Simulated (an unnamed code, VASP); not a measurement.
**One calculation of BaMg3S4, two programs**

File INCAR:

```
PREC     = Accurate       # precision mode
ENCUT    = 520            # plane-wave cutoff, eV
EDIFF    = 1E-7           # SCF threshold, eV
ISMEAR   = 0              # smearing method
SIGMA    = 0.01           # smearing width, eV
LREAL    = F              # projectors in reciprocal space
LASPH    = T              # aspherical terms in the spheres
NELM     = 80             # most SCF steps
ALGO     = Normal         # electronic algorithm
ISIF     = 2              # what is computed and relaxed
LWAVE    = F              # write WAVECAR
LCHARG   = T              # write CHGCAR
GGA      = PE             # functional
LELF     = T              # ELF
LVHAR    = T            
NBANDS   = 30             # bands
```

The input KPOINTS:

```
regular mesh
0
Gamma
  4 4 4
```

The input POSCAR:

```
BaMg3S4
1.0
    5.6286778564      0.0000000000      0.0000000000
    0.0000000000      5.6286778564      0.0000000000
    0.0000000000      0.0000000000      5.6286778564
Mg S Ba
3 4 1
Direct
    0.5000000000      0.0000000000      0.0000000000
    0.0000000000      0.5000000000      0.0000000000
    0.0000000000      0.0000000000      0.5000000000
    0.0000000000      0.5000000000      0.5000000000
    0.5000000000      0.0000000000      0.5000000000
    0.5000000000      0.5000000000      0.0000000000
    0.0000000000      0.0000000000      0.0000000000
    0.5000000000      0.5000000000      0.5000000000
```

Input for the unnamed code:

```yaml
crystal:
  lattice:
    - [5.6286778564, 0.0, 0.0]
    - [0.0, 5.6286778564, 0.0]
    - [0.0, 0.0, 5.6286778564]
  atoms:
    - { symbol: Mg, position: [0.5, 0.0, 0.0] }
    - { symbol: S, position: [0.0, 0.5, 0.5] }
    - { symbol: Mg, position: [0.0, 0.5, 0.0] }
    - { symbol: S, position: [0.5, 0.0, 0.5] }
    - { symbol: Mg, position: [0.0, 0.0, 0.5] }
    - { symbol: S, position: [0.5, 0.5, 0.0] }
    - { symbol: Ba, position: [0.5, 0.5, 0.5] }
    - { symbol: S, position: [0.0, 0.0, 0.0] }
kpoints:
  mp_grid: { grid: [4, 4, 4] }
hamiltonian:
  xc: pbe
scf:
  occupations: { method: fixed }
  n_extra_bands: 6
output:
  forces: true
  stress: true
  eigenvalues: true
```

Alike in both runs: task single point; functional PBE; k mesh 4 × 4 × 4; no spin polarisation.

|  | VASP | unnamed code |
| --- | --- | --- |
| version | VASP 6.6.1 | unnamed code |
| potentials or method | VASP PAW PBE potentials, release 64 (Mg, S, Ba_sv) | plane waves, PAW |
| plane-wave cutoff (eV) | 520 | 420 |
| occupations | gaussian, width 0.01 eV | fixed |
| valence electrons in the cell | 40 | 64 |

```tsv
	VASP	unnamed code	unnamed code less VASP
gap on the k mesh at the Fermi level (eV)	1.13	1.19	+0.063
pressure (GPa)	2.5	1.9	-0.59
```

VASP's potentials hold 40 valence electrons a cell and the unnamed code's 64, so a difference there can come from the potentials and not from the codes.

Spin-orbit coupling is off throughout.

How long it took:

- unnamed code: 1.6 s of wall time on 2 threads of an Intel Xeon 6975P-C (Granite Rapids), started by `dft run input.yaml --threads 2 --pin off --max-ram 3686MiB --backend cpu --events-out ev --progress --plain --runs-dir out`.

Each run was timed once on a host shared with other jobs, which can slow it. A time includes anything else that the run computed. The unnamed code was a development build. These times show the scale of the cost.
